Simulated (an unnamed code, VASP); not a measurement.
Two plane-wave programs on TaN

```
CELL_PARAMETERS angstrom
3.04083 0.00000 0.00000
-1.52041 2.45533 0.00000
0.00000 0.00000 2.88300
ATOMIC_POSITIONS crystal
Ta 0.33333 0.66667 0.50000
N 0.00000 0.00000 0.00000
```

Change from the starting cell: strain +0.0350 x Voigt [1, -1, 0, 0, 0, 0], atoms carried along.

Alike in both runs: task single point; functional r2SCAN; k mesh 18 × 18 × 16; occupations gaussian, width 0.15 eV; no spin polarisation.

```csv
,VASP,unnamed code
version,VASP 6.6.1,unnamed code
potentials or method,"VASP PAW PBE potentials, release 64 (Ta_pv, N)","scalar-relativistic, plane waves, PAW"
plane-wave cutoff (eV),520,500
valence electrons in the cell,16,18
```

```csv
,VASP,unnamed code,unnamed code less VASP
gap on the k mesh at the Fermi level (eV),none,none,-
pressure (GPa),2.7,1.1,-1.64
"traceless stress, the component that is largest in VASP (GPa)",16.60,16.68,+0.084
rms of the force components (eV/Å),0.086,0.081,-0.0053
```

VASP's potentials were made for PBE, not for r2SCAN. Atom by atom the forces differ by 0.005 eV/Å (rms over components). A gap of «none» marks a metal or a gap that the smearing closes. VASP's potentials hold 16 valence electrons a cell and the unnamed code's 18, so a difference there can come from the potentials and not from the codes.

Neither program's run includes spin-orbit coupling.

Time and hardware:

|  | VASP | unnamed code |
| --- | --- | --- |
| wall time | not given | 16 s |
| run on | 1 core | 1 thread |
| processor | AMD EPYC 7R43 (Zen 3) | AMD EPYC 9R45 (Zen 5) |
| launch command | `mpirun -np 1 vasp_std > vasp.out` | `dft run input.yaml --threads 1 --pin off --max-ram 2560MiB --backend cpu --events-out ev --progress --plain --runs-dir out` |

Each time is that of a single run on a shared host, so it is rough. A time includes anything else that the run computed. The unnamed code was a development build.
